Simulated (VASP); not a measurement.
A run of VASP 6.6.1:

Contents of POSCAR:

```
Te2Mo
1.0
   -1.7801164070     -3.0832520603     17.5240578200
    1.7801164070     -3.0832520603      0.0000000000
    7.5469277983      6.4127221694      0.0866411552
Te Mo
6 3
Direct
    0.8970533075      0.2522191009      0.1622415093
    0.8954910131      0.9109952365      0.4782314862
    0.8939287188      0.5697713721      0.7942214631
    0.0978986591      0.5000630560      0.8587747711
    0.1010232478      0.1825107847      0.2267948173
    0.0994609534      0.8412869204      0.5427847942
   -0.0035655463      0.9819918355      0.7211681248
   -0.0004409576      0.6644395643      0.0891881710
   -0.0020032519      0.3232156999      0.4051781479
```

INCAR.step1

```
ALGO = Normal
EDIFF = 1E-4
ENCUT = 520
GGA = PE
ISMEAR = 0
ISYM = 0
KPAR = 4
LASPH = True
LCHARG = False
LREAL = False
LWAVE = True
NBANDS = 49
NELM = 80
PREC = Accurate
SIGMA = 0.05
```

Contents of INCAR.step2:

```
ALGO = Normal
EDIFF = 1E-6
ENCUT = 520
ISIF = 2
ISMEAR = 0
ISTART = 1
ISYM = 0
KPAR = 4
LASPH = True
LCHARG = True
LMIXTAU = True
LREAL = False
LVHAR = True
LWAVE = False
METAGGA = R2SCAN
NBANDS = 49
NELM = 80
PREC = Accurate
SIGMA = 0.05
```

The input KPOINTS:

```
k-points
0
Gamma
  2 8 3
```

Potentials or basis: VASP PAW PBE potentials, release 64 (Te, Mo_sv).

Launch:

```bash
$ cat potpaw_PBE.64/Te/POTCAR potpaw_PBE.64/Mo_sv/POTCAR > POTCAR
$ cp INCAR.step1 INCAR
$ mpirun -np 4 vasp_std > vasp.out
$ cp INCAR.step2 INCAR
$ mpirun -np 4 vasp_std > vasp.out
```

Hardware: 4 MPI ranks on Oxide Virtual Turin-like Processor (shared host).

Task: How long does it take, and how much memory?

Result: Run time: 47 min on 4 MPI ranks on Oxide Virtual Turin-like Processor, on a shared host, peak memory 1.1 GiB a rank. Counts: k points 26.
